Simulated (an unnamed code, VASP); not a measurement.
## BiSe in VASP and in the unnamed code

Contents of INCAR:

```
PREC = Accurate
ENCUT = 520
EDIFF = 1E-6
ISMEAR = 0
SIGMA = 0.1
LREAL = False
LASPH = True
NELM = 60
ALGO = Normal
ISIF = 2
LWAVE = False
LCHARG = True
LDIPOL = True
IDIPOL = 3
DIPOL = 0.5 0.5 0.500
GGA = PS
LELF = True
LVHAR = True
LVACPOTAV = True
NBANDS = 75
```

KPOINTS

```
regular mesh
0
Gamma
  9 9 1
```

POSCAR

```
BiSe
1.0
    4.2615963413      0.0000000000      0.0000000000
   -2.1307981706      3.6906506922      0.0000000000
    0.0000000000      0.0000000000     34.8568862526
Se Bi
6 6
Direct
    0.3333333333      0.6666666667      0.2151655184
    0.6666666667      0.3333333333      0.3110868653
    0.0000000000      0.0000000000      0.4070082122
    0.0000000000      0.0000000000      0.5929917878
    0.3333333333      0.6666666667      0.6889131347
    0.6666666667      0.3333333333      0.7848344816
    0.0000000000      0.0000000000      0.2588287427
    0.3333333333      0.6666666667      0.3633449879
    0.6666666667      0.3333333333      0.4748811590
    0.3333333333      0.6666666667      0.5251188410
    0.6666666667      0.3333333333      0.6366550121
    0.0000000000      0.0000000000      0.7411712573
```

Input for the unnamed code:

```yaml
crystal:
  lattice:
    - [4.2615963413, 0.0, 0.0]
    - [-2.1307981706, 3.6906506922, 0.0]
    - [0.0, 0.0, 34.8568862526]
  atoms:
    - { symbol: Se, position: [0.3333333333, 0.6666666667, 0.2151655184] }
    - { symbol: Bi, position: [0.0, 0.0, 0.2588287427] }
    - { symbol: Se, position: [0.6666666667, 0.3333333333, 0.3110868653] }
    - { symbol: Bi, position: [0.3333333333, 0.6666666667, 0.3633449879] }
    - { symbol: Se, position: [0.0, 0.0, 0.4070082122] }
    - { symbol: Bi, position: [0.6666666667, 0.3333333333, 0.474881159] }
    - { symbol: Bi, position: [0.3333333333, 0.6666666667, 0.525118841] }
    - { symbol: Se, position: [0.0, 0.0, 0.5929917878] }
    - { symbol: Bi, position: [0.6666666667, 0.3333333333, 0.6366550121] }
    - { symbol: Se, position: [0.3333333333, 0.6666666667, 0.6889131347] }
    - { symbol: Bi, position: [0.0, 0.0, 0.7411712573] }
    - { symbol: Se, position: [0.6666666667, 0.3333333333, 0.7848344816] }
basis:
  ecutwfc: 420
kpoints:
  mp_grid: { grid: [9, 9, 1] }
hamiltonian:
  xc: pbesol
scf:
  occupations: { method: gaussian, width: 0.1 }
output:
  forces: true
  stress: true
  eigenvalues: true
  write_density: true
  write_potential: true
  elf: true
  volumetric_format: npy
efield:
  axis: 3
  dipole_correction: true
  ramp_width: 0.04
```

Alike in both runs: task single point; functional PBEsol; k mesh 9 × 9 × 1; occupations gaussian, width 0.1 eV; no spin polarisation.

```csv
,VASP,unnamed code
version,VASP 6.6.1,unnamed code
potentials or method,"VASP PAW PBE potentials, release 64 (Se, Bi_d)","scalar-relativistic, plane waves, PAW"
plane-wave cutoff (eV),520,420
valence electrons in the cell,126,186
```

VASP gave:

* gap on the k mesh at the Fermi level (eV): none
* rms of the force components (eV/Å): 0.118
* work function, face that differs most (eV): 5.18

Task: Estimate the unnamed code's values.

Result: gap on the k mesh at the Fermi level (eV): none; rms of the force components (eV/Å): 0.120; work function, face that differs most (eV): 5.18.

VASP's potentials were made for PBE, not for PBEsol. A gap of «none» marks a metal or a gap that the smearing closes. With one functional, cell and mesh, what is left measures potentials, basis and numerics. VASP's potentials hold 126 valence electrons a cell and the unnamed code's 186, so a difference there can come from the potentials and not from the codes.

Spin-orbit coupling is off throughout.

How long it took:

- unnamed code: 68 s of wall time on 2 threads of an Arm Neoverse V2, started by `dft run input.yaml --threads 2 --pin off --max-ram 5120MiB --backend cpu --events-out ev --progress --plain --runs-dir out`.

Each run was timed once on a host shared with other jobs, which can slow it. A run may also have computed things that aren't shown. The unnamed code was a development build.
